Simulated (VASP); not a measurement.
# Al14SiO24 (a cell with a defect) in VASP: notebook, part 2 of 2

VASP 6.6.1.

### 4 Single point, PBE

The input, INCAR:

```
SYSTEM = Al14SiO24
ALGO     = Normal         ! electronic algorithm
EDIFF    = 1E-6           ! SCF threshold, eV
ENCUT    = 520            ! plane-wave cutoff, eV
GGA      = PE             ! functional
GGA_COMPAT= .False.      
ISIF     = 2              ! what is computed and relaxed
ISMEAR   = 0              ! smearing method
LASPH    = .True.         ! aspherical terms in the spheres
LCHARG   = .False.        ! write CHGCAR
LREAL    = Auto         
LWAVE    = .False.        ! write WAVECAR
NBANDS   = 120            ! bands
NELECT   = 192.0        
NELM     = 120            ! most SCF steps
PREC     = Accurate       ! precision mode
SIGMA    = 0.01           ! smearing width, eV
```

The input, KPOINTS:

```
Automatic mesh
0
Gamma
  1 1 1
  0.25 0.25 0.25
```

The input, POSCAR:

```
Al14SiO24
1.0
    2.4039417600      1.3879164200      4.3742070900
   -4.8078835200      2.7758328500      8.7484141900
    0.0000000000     -5.5516656900      8.7484141900
Si Al O
1 14 24
Direct
    0.6532796589      0.3300643340      0.3380172494
    0.1479853458      0.0761947574      0.0719399753
    0.3515993564      0.1731678779      0.1743649302
    0.6465359547      0.3272912988      0.8192380373
    0.8422948851      0.4291650004      0.9283550469
    0.1459131919      0.0942884207      0.5605317191
    0.3587306618      0.1754089811      0.6716735691
    0.6500202346      0.8179462258      0.3264678296
    0.8491887626      0.9240050266      0.4286404094
    0.1161489400      0.5624408081      0.1014180143
    0.3359739055      0.6783733984      0.1756027326
    0.6503269991      0.8239646691      0.8233855669
    0.8623974575      0.9231275924      0.9225887048
    0.1897556229      0.5632462858      0.5665800630
    0.3546871691      0.6714965718      0.6823832009
    0.4445764636      0.0276558936      0.3733834340
    0.9376916815      0.1274952367      0.2811091512
    0.0423142743      0.3663845086      0.2162842616
    0.7490322321      0.2201458576      0.0273564524
    0.3067126959      0.2674521551      0.4657214678
    0.5561784894      0.4600265732      0.1374933824
    0.4456196838      0.0298223213      0.8729150456
    0.9452009674      0.1280238860      0.7728985508
    0.0554130372      0.3746624015      0.7227866895
    0.7526896873      0.2148651405      0.5250915407
    0.2489858201      0.2754974990      0.9700365407
    0.5251762944      0.4790346419      0.6419121828
    0.4307166746      0.5244073719      0.3689942908
    0.9442417130      0.6428905906      0.2618629573
    0.0583293544      0.8799245121      0.2213486398
    0.7438763925      0.7223210192      0.0302046873
    0.2502096432      0.7776059425      0.4710617218
    0.5563765329      0.9743698572      0.1224833139
    0.4333909986      0.5279491556      0.8884099217
    0.9304271878      0.6265079020      0.7859847941
    0.0581365544      0.8766780874      0.7203936585
    0.7571051863      0.7200671356      0.5282554606
    0.2555394757      0.7840663118      0.9670173550
    0.5583654761      0.9653147848      0.6278562117
```

Potentials or basis: VASP PAW PBE potentials, release 64 (Si, Al, O).

On the command line:

```console
> cat potpaw_PBE.64/Si/POTCAR potpaw_PBE.64/Al/POTCAR potpaw_PBE.64/O/POTCAR > POTCAR
> mpirun -np 1 vasp_std > vasp.out
```

Run time: 3.9 min. Hardware: 1 thread of Intel Xeon 8481C, shared host; peak memory 0.53 GiB.

Results (log left out):

```
Free energy   : -275.0994 eV
Largest force : 0.043 eV/Å
```

Forces on the atoms (eV/Å):
```
Si  -0.007  0.025  0.005
Al   0.000  0.001 -0.010
Al   0.004  0.002  0.012
Al   0.014  0.004 -0.008
Al   0.007  0.011  0.005
Al  -0.018  0.005 -0.001
Al  -0.010 -0.017  0.020
Al   0.004 -0.012 -0.010
Al   0.007 -0.003  0.009
Al   0.004 -0.014 -0.010
Al   0.008 -0.001  0.021
Al  -0.001  0.001 -0.006
Al  -0.004 -0.002  0.010
Al   0.010  0.013 -0.012
Al  -0.006  0.010  0.011
O    0.004  0.003 -0.005
O    0.005  0.000 -0.008
O    0.006  0.024  0.005
O   -0.001 -0.004 -0.005
O    0.001 -0.024 -0.036
O   -0.001  0.016 -0.009
O   -0.004 -0.002 -0.002
O    0.002 -0.006  0.002
O    0.001 -0.007  0.002
O    0.029 -0.019  0.008
O    0.000  0.001  0.003
O   -0.004 -0.008 -0.009
O   -0.032 -0.001  0.012
O   -0.007  0.007 -0.008
O    0.000  0.008  0.001
O   -0.001  0.002 -0.004
O   -0.009  0.000  0.003
O    0.001  0.000  0.000
O   -0.006 -0.007  0.005
O    0.001  0.000 -0.001
O    0.000  0.007  0.000
O   -0.001 -0.005  0.007
O    0.003 -0.005  0.002
O    0.000 -0.001  0.000
```

Levels at points of the mesh, in eV from the Fermi level:
| k point | band 94 | band 95 | band 96 | band 97 | band 98 | band 99 |
| --- | --- | --- | --- | --- | --- | --- |
| (0.25, 0.25, 0.25) | -0.50 | -0.29 | -0.11 | 5.73 | 7.58 | 8.14 |

Caveat: the k points lie up to 1.22 Å⁻¹ apart, too coarse for converged energies, forces and pressures; the cell carries a net charge on a neutralising background, which shifts energy and pressure; the cell is charged against a uniform background, so pressure and absolute levels hang on convention.

### 5 Single point, PBE

The input, INCAR:

```
SYSTEM = Al14SiO24
  PREC = Accurate
  ENCUT = 520
  EDIFF = 1E-6
  ISMEAR = 0
  SIGMA = 0.01
  LREAL = Auto
  LASPH = .TRUE.
  NELM = 120
  ALGO = Normal
  ISIF = 2
  LWAVE = .FALSE.
  LCHARG = .FALSE.
  GGA = PE
  NBANDS = 120
  GGA_COMPAT = .FALSE.
```

KPOINTS is that of step 4.

The input, POSCAR:

```
Al14SiO24
1.0
    2.4039417600      1.3879164200      4.3742070900
   -4.8078835200      2.7758328500      8.7484141900
    0.0000000000     -5.5516656900      8.7484141900
Si Al O
1 14 24
Direct
    0.6608628913      0.3292309501      0.3306945380
    0.1497102135      0.0754374997      0.0711916125
    0.3541144081      0.1746322920      0.1738508056
    0.6490676210      0.3244311852      0.8227581709
    0.8471662086      0.4259353148      0.9291973264
    0.1410646762      0.0897497406      0.5634467098
    0.3532077398      0.1757448570      0.6749189342
    0.6411424758      0.8251425128      0.3269550955
    0.8495684775      0.9263595147      0.4275064868
    0.1307099507      0.5625718340      0.0921461302
    0.3430946385      0.6819061784      0.1722864522
    0.6510904503      0.8269393052      0.8214512384
    0.8576552287      0.9262016114      0.9229099681
    0.1729991150      0.5680785458      0.5665269697
    0.3552104175      0.6758688917      0.6815037005
    0.4431027584      0.0284802712      0.3739344471
    0.9344327953      0.1316712031      0.2810838178
    0.0416280005      0.3699928913      0.2149474265
    0.7507825448      0.2207516083      0.0274217502
    0.3056459639      0.2693348932      0.4627697845
    0.5565962353      0.4610115919      0.1367048241
    0.4455450006      0.0281282430      0.8735777558
    0.9447253631      0.1291124769      0.7713168462
    0.0536199527      0.3760385251      0.7212133162
    0.7476463593      0.2172237990      0.5223831318
    0.2524260004      0.2752319165      0.9690815962
    0.5163742931      0.4789313922      0.6431938436
    0.4214477643      0.5233329867      0.3696972712
    0.9427072898      0.6461356761      0.2591651999
    0.0579624094      0.8797511644      0.2217380349
    0.7483386630      0.7213561467      0.0307203696
    0.2486029907      0.7773838931      0.4718900642
    0.5550598880      0.9746652273      0.1233724017
    0.4404744325      0.5279159142      0.8841521572
    0.9370834128      0.6245177931      0.7870791117
    0.0573225636      0.8775803419      0.7207801926
    0.7561717409      0.7198228438      0.5278614116
    0.2541791957      0.7794263355      0.9690754389
    0.5572452057      0.9688528579      0.6264791275
```

On the command line:

```console
> cat potpaw_PBE.64/Si/POTCAR potpaw_PBE.64/Al/POTCAR potpaw_PBE.64/O/POTCAR > POTCAR
> mpirun -np 1 vasp_std > vasp.out
```

Run time: 11 min. Hardware: 1 thread of Intel Xeon (Emerald Rapids), shared host; peak memory 0.56 GiB.

It converged, with:

```yaml
Free_energy: -286.4850 eV
Pressure: -0.7 GPa
Largest_force: 0.036 eV/Å
```

Forces on the atoms (eV/Å):
```
Si   0.012  0.024  0.018
Al   0.000  0.005 -0.010
Al   0.013 -0.002  0.014
Al   0.008  0.005 -0.013
Al   0.000  0.007  0.007
Al  -0.006  0.005 -0.013
Al  -0.025 -0.009  0.017
Al   0.005 -0.012 -0.005
Al   0.007  0.004  0.002
Al  -0.013 -0.020 -0.013
Al   0.012 -0.001  0.021
Al   0.003 -0.004 -0.010
Al   0.004 -0.007  0.010
Al   0.016  0.011 -0.020
Al  -0.005  0.010  0.013
O    0.000  0.003  0.001
O    0.014 -0.008 -0.008
O    0.001  0.022  0.007
O    0.009 -0.001  0.003
O   -0.001 -0.027 -0.024
O   -0.007  0.012 -0.006
O   -0.011 -0.004 -0.001
O   -0.002 -0.004  0.005
O    0.002 -0.007 -0.001
O    0.017 -0.021  0.014
O   -0.003  0.000 -0.003
O   -0.002 -0.005 -0.004
O   -0.026 -0.004  0.010
O   -0.008  0.002 -0.001
O    0.000  0.008 -0.003
O   -0.002 -0.005 -0.004
O   -0.012 -0.002 -0.002
O    0.000 -0.001 -0.002
O   -0.007  0.003 -0.005
O    0.007 -0.001  0.001
O    0.002  0.015 -0.002
O    0.000 -0.001  0.009
O    0.004  0.002  0.008
O   -0.004  0.004 -0.009
```

Stress tensor (GPa, compression positive):
```
-0.95  0.02 -0.52
 0.02 -2.24 -0.03
-0.52 -0.03  1.01
```

Levels at points of the mesh, in eV from the Fermi level:
| k point | band 91 | band 92 | band 93 | band 94 | band 95 | band 96 | band 97 | band 98 | band 99 | band 100 |
| --- | --- | --- | --- | --- | --- | --- | --- | --- | --- | --- |
| (0.25, 0.25, 0.25) | -0.46 | -0.38 | -0.23 | -0.11 | -0.02 | 0.02 | 6.51 | 8.51 | 8.93 | 8.98 |

Caveat: the k points lie up to 1.22 Å⁻¹ apart, too coarse for converged energies, forces and pressures.

### 6 Single point, PBE, collinear spin

The input, INCAR:

```
SYSTEM = Al14SiO24
ALGO = Normal
EDIFF = 1E-6
ENCUT = 520
GGA = PE
GGA_COMPAT = .FALSE.
ISIF = 2
ISMEAR = -1
ISPIN = 2
LASPH = .TRUE.
LCHARG = .FALSE.
LORBIT = 11
LREAL = Auto
LWAVE = .FALSE.
MAGMOM = 0 0 0 0 0 0 0 0 0 0 0 0 0 0 0 0.01 0.04 0.01 0 0.45 0.01 0 0.01 0.03 0.07 0.02 0.37 0.14 0.33 0.01 0.03 0.01 0.02 0.02 0.13 0.01 0.01 0.11 0.09
NBANDS = 124
NELM = 200
NUPDOWN = 2.0
PREC = Accurate
SIGMA = 0.01
```

The input, KPOINTS:

```
k-points
0
G
  1 1 1
  0 0 0
```

The input, POSCAR:

```
Al14SiO24
1.0
    2.4039417622      1.3879164235      4.3742070937
   -4.8078835245      2.7758328471      8.7484141875
    0.0000000000     -5.5516656942      8.7484141875
Si Al O
1 14 24
Direct
    0.6746770222      0.3278071674      0.3315029628
    0.1514832441      0.0745142391      0.0715003772
    0.3587108924      0.1725326159      0.1741922250
    0.6519312368      0.3219295345      0.8244771921
    0.8483555761      0.4252388092      0.9296946859
    0.1397495047      0.0845662546      0.5665902485
    0.3565057191      0.1755589001      0.6764746810
    0.6432734997      0.8231503168      0.3272705213
    0.8527362550      0.9253713839      0.4255560696
    0.1332192007      0.5609071029      0.0922293042
    0.3475469251      0.6786973117      0.1736019775
    0.6535333436      0.8245470558      0.8236092694
    0.8603130289      0.9240023380      0.9243176908
    0.1708520766      0.5679633445      0.5668703305
    0.3567748683      0.6754716349      0.6805728251
    0.4448266992      0.0271019375      0.3744061786
    0.9362902822      0.1302437851      0.2813362137
    0.0502200656      0.3670485475      0.2154842584
    0.7535223241      0.2195417442      0.0269410695
    0.3168439374      0.2640289607      0.4628342218
    0.5623960836      0.4597560285      0.1367535074
    0.4482164600      0.0268969078      0.8738187894
    0.9483579837      0.1269569436      0.7719904553
    0.0540611365      0.3749996213      0.7202389341
    0.7521734184      0.2149383422      0.5245119688
    0.2545215883      0.2741143015      0.9688443964
    0.5158940706      0.4774485149      0.6448998128
    0.4248883362      0.5204426042      0.3716936633
    0.9458622718      0.6429012601      0.2602021687
    0.0596298118      0.8783400558      0.2215426796
    0.7508334205      0.7199602827      0.0300919816
    0.2503322386      0.7761103717      0.4712135639
    0.5571883974      0.9726953925      0.1240043758
    0.4418024464      0.5270681495      0.8838519627
    0.9402523092      0.6239987359      0.7817323463
    0.0571147933      0.8757778443      0.7211859886
    0.7559917745      0.7191204139      0.5270224930
    0.2567572506      0.7783169555      0.9697667962
    0.5542301748      0.9684184509      0.6253670259
```

Potentials or basis: VASP PAW PBE potentials, release 64 (Si, Al, O).

On the command line:

```console
> cat potpaw_PBE.64/Si/POTCAR potpaw_PBE.64/Al/POTCAR potpaw_PBE.64/O/POTCAR > POTCAR
> mpirun -np 1 vasp_gam > vasp.out
```

It took 7.1 min on 1 thread of Intel Xeon 8481C, shared host; peak memory 0.74 GiB.

Results (log left out):

```
Free energy                                           : -284.5914 eV
Pressure                                              : -0.2 GPa
Largest force                                         : 0.788 eV/Å
Net moment                                            : 2.00 μB per cell
Site moments                                          : Si -0.01; Al +0.00, -0.00 (each value once); O +0.01, +0.03, +0.00, +0.41, +0.02, +0.07, +0.33, +0.13, +0.30, +0.11, +0.10, +0.08 (each value once) μB
Valence electrons inside the program's atomic spheres : Si 1.40; Al 0.70, 0.71, 0.68, 0.67, 0.69 (each value once); O 5.18, 5.14, 5.21, 5.19, 5.04, 5.17, 5.16, 5.08, 5.15, 5.09, 5.13 (each value once)
```

Forces in eV/Å, atoms in the order of the input:
```
Si  -0.133  0.289  0.042
Al  -0.088  0.058 -0.010
Al  -0.054  0.150  0.012
Al  -0.116 -0.135 -0.032
Al   0.065 -0.044  0.052
Al   0.138  0.025 -0.016
Al   0.053 -0.115  0.029
Al   0.060 -0.123 -0.094
Al   0.080 -0.147  0.075
Al  -0.057 -0.009  0.003
Al   0.103 -0.009  0.132
Al  -0.004  0.017 -0.083
Al   0.066 -0.100 -0.003
Al  -0.027  0.123 -0.044
Al   0.025  0.062  0.026
O    0.180 -0.383  0.022
O   -0.272  0.304  0.052
O    0.355 -0.503 -0.110
O    0.388 -0.687 -0.001
O   -0.044  0.528  0.084
O   -0.326  0.477 -0.038
O    0.212 -0.360  0.024
O   -0.238  0.457 -0.030
O    0.317 -0.289 -0.054
O    0.116 -0.568 -0.046
O   -0.345  0.669  0.021
O   -0.331  0.398 -0.039
O    0.132 -0.226  0.025
O   -0.122  0.098 -0.017
O    0.237 -0.377 -0.023
O    0.354 -0.635 -0.041
O   -0.403  0.675  0.038
O   -0.230  0.427 -0.046
O    0.224 -0.414  0.032
O   -0.258  0.342  0.115
O    0.200 -0.407 -0.019
O    0.373 -0.653 -0.028
O   -0.344  0.662 -0.051
O   -0.286  0.422  0.045
```

Stress tensor (GPa, compression positive):
```
-1.82 -1.34  0.06
-1.34 -0.08  0.36
 0.06  0.36  1.19
```

Caveat: the k points lie up to 1.22 Å⁻¹ apart, too coarse for converged energies, forces and pressures; the total moment is fixed, so each spin has its own Fermi level and the state may be an excited one.

### 7 Summary

```tsv
level	potentials or basis	spin	fixed moment (μB)	cell	k mesh	smearing	pressure (GPa)	largest force (eV/Å)
LDA	VASP PAW LDA potentials, release 64 (Si, Al, O)	off	-	a = 5.181, b = 10.361, c = 10.361 Å, angles 55.3°, 39 atoms, atomic positions A	1 × 1 × 1, shifted	fermi-dirac 0.01 eV	-11.6	0.36
PBE	VASP PAW PBE potentials, release 64 (Si, Al, O)	off	-	a = 5.181, b = 10.361, c = 10.361 Å, angles 55.3°, 39 atoms, atomic positions A	1 × 1 × 1, shifted	gaussian 0.01 eV	-0.7	0.04
PBE	VASP PAW PBE potentials, release 64 (Si, Al, O)	collinear	2.0	a = 5.181, b = 10.361, c = 10.361 Å, angles 55.3°, 39 atoms, atomic positions B	1 × 1 × 1	fermi-dirac 0.01 eV	-0.2	0.79
```

Alike in all rows: task single point; cutoff (eV) 520.

Caveats: all runs use coarse meshes; the total moment is fixed, so each spin has its own Fermi level and the state may be an excited one (at least some runs).

Absolute energies hang on the potentials; compare differences alone.
